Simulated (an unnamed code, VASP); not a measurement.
SnTe in VASP and in the unnamed code

File INCAR:

```
PREC = Accurate
ENCUT = 450
EDIFF = 1E-7
ISMEAR = 0
SIGMA = 0.01
LREAL = False
LASPH = True
NELM = 120
ALGO = Normal
ISIF = 2
LWAVE = False
LCHARG = False
GGA = PS
IBRION = 2
NSW = 60
EDIFFG = -0.002
GGA_COMPAT = False
NELMIN = 4
```

KPOINTS

```
regular mesh
0
Gamma
  8 8 8
```

File POSCAR:

```
SnTe
1.0
    0.0000000000      3.1128795069      3.1466517696
    3.1128795069      0.0000000000      3.1466517696
    3.1128795069      3.1128795069      0.0000000000
Sn Te
1 1
Direct
    0.0000000000      0.0000000000      0.0000000000
    0.5000000000      0.5000000000      0.5000000000
```

Input for the unnamed code:

```yaml
crystal:
  lattice:
    - [0.0, 3.1128795069, 3.1466517696]
    - [3.1128795069, 0.0, 3.1466517696]
    - [3.1128795069, 3.1128795069, 0.0]
  atoms:
    - { symbol: Sn, position: [0.0, 0.0, 0.0] }
    - { symbol: Te, position: [0.5, 0.5, 0.5] }
basis:
  ecutwfc: 420
kpoints:
  mp_grid: { grid: [8, 8, 8] }
hamiltonian:
  xc: pbesol
scf:
  occupations: { method: gaussian, width: 0.01 }
output:
  forces: true
  stress: true
  eigenvalues: true
relax:
  adjacent_minimum: "off"
  f_tol: 0.002
  max_steps: 40
```

Change from the starting cell: strained cell.

Alike in both runs: task relaxation of the atoms; functional PBEsol; k mesh 8 × 8 × 8; occupations gaussian, width 0.01 eV; no spin polarisation.

|  | VASP | unnamed code |
| --- | --- | --- |
| version | VASP 6.6.1 | unnamed code |
| potentials or method | VASP PAW PBE potentials, release 64 (Sn_d, Te) | scalar-relativistic, plane waves, PAW |
| plane-wave cutoff (eV) | 450 | 420 |
| valence electrons in the cell | 20 | 30 |

```csv
,VASP,unnamed code,unnamed code less VASP
"gap on the k mesh at the Fermi level, each at its own relaxed structure (eV)",0.23,0.23,-0.001
```

VASP's potentials were made for PBE, not for PBEsol. VASP's potentials hold 20 valence electrons a cell and the unnamed code's 30, so a difference there can come from the potentials and not from the codes. The unnamed code's warnings: stress scf threshold loose.

Spin-orbit coupling is off throughout. Noted on VASP's run: the relaxation stopped at its first step, so nothing moved.

How long it took:

- unnamed code: 1.5 s of wall time on 4 threads of an Intel Xeon Platinum 8259CL (Skylake/Cascade Lake), started by `dft run input.yaml --threads 4 --pin off --max-ram 8192MiB --backend cpu --events-out ev --progress --plain --runs-dir out`.

Each time is that of a single run on a host shared with other jobs, which can slow it. The unnamed code's time covers its whole relaxation. The unnamed code was a development build. These times show the scale of the cost.
